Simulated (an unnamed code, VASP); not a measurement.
## One calculation of Na2TiAlP3O12, two programs

```xyz
38
Lattice="7.4738 -4.2790 0.0000 7.4738 4.2790 0.0000 -4.9612 0.0000 7.3247" Properties=species:S:1:pos:R:3 pbc="T T T"
Na    3.7608    0.9771    5.4863
Na    6.2414   -0.9771    1.8240
Na    8.7320   -2.1426    3.6383
Na    6.2514    2.1426    7.3006
Ti    1.2220    2.1764    6.8997
Ti    3.7026   -2.1764    3.2373
Al    8.7588   -2.1636    0.4169
Al    6.2782    2.1636    4.0793
P     5.9066   -0.8963    5.5029
P     3.7926    3.9600    5.5254
P     1.5535   -0.9558    5.5247
P     6.2732   -3.9600    1.8631
P     8.3872    0.8963    1.8405
P     4.0341    0.9558    1.8624
O     4.9920   -1.1142    6.7171
O    -3.4735    0.5613    6.7455
O     2.2254   -1.5405    6.7774
O    -0.9929   -0.5613    3.0832
O     7.4725    1.1142    3.0548
O     4.7060    1.5405    3.1150
O     4.9776    1.1305    0.6217
O    13.4735   -0.5506    0.5974
O     7.7679    1.5351    0.5610
O    10.9929    0.5506    4.2597
O     2.4970   -1.1305    4.2841
O     5.2874   -1.5351    4.2233
O     2.6512    1.5611    1.6464
O     7.4840   -3.0271    1.6554
O     8.5151   -0.6338    1.6493
O     5.0034    3.0271    5.3178
O     0.1706   -1.5611    5.3088
O     6.0345    0.6338    5.3116
O     7.3065   -1.5380    5.6535
O     2.5328    3.0434    5.6432
O     1.4690    0.6003    5.6470
O     5.0133   -3.0434    1.9809
O     9.7871    1.5380    1.9911
O     3.9496   -0.6003    1.9847
```

Alike in both runs: task electric field gradients; functional PBE; k mesh 3 × 3 × 3; occupations fermi-dirac, width 0.02 eV; no spin polarisation.

|  | VASP | unnamed code |
| --- | --- | --- |
| version | VASP 6.6.1 | unnamed code |
| potentials or method | VASP PAW PBE potentials, release 64 (Na_pv, Ti_sv, Al, P, O) | plane-wave PAW, scalar-relativistic |
| plane-wave cutoff (eV) | 520 | 420 |
| valence electrons in the cell | 232 | 240 |

VASP gave:

```
gap on the k mesh at the Fermi level (eV)                     : 2.59
pressure (GPa)                                                : -0.5
traceless stress, the component that is largest in VASP (GPa) : -0.23
rms of the force components (eV/Å)                            : 0.064
size of Vzz on the site where it differs most (V/Å²)          : 105.6
```

Q: Estimate the unnamed code's values.

A: gap on the k mesh at the Fermi level (eV): 2.61; pressure (GPa): -0.1; traceless stress, the component that is largest in VASP (GPa): -0.19; rms of the force components (eV/Å): 0.073; size of Vzz on the site where it differs most (V/Å²): 109.5.

Atom by atom the forces differ by 0.043 eV/Å (rms over components). The functional is the same, so the differences come from potentials, cutoffs and numerics. VASP's potentials hold 232 valence electrons a cell and the unnamed code's 240, so a difference there can come from the potentials and not from the codes.

How long it took:

- unnamed code: 188 s of wall time on 1 thread of an Arm Neoverse V1, started by `dft run input.yaml --threads 1 --pin off --max-ram 2560MiB --backend cpu --events-out ev --progress --plain --runs-dir out`.

Each run was timed once on a host shared with other jobs, which can slow it. A run may also have computed things that aren't shown. The unnamed code was a development build. These times show the scale of the cost.
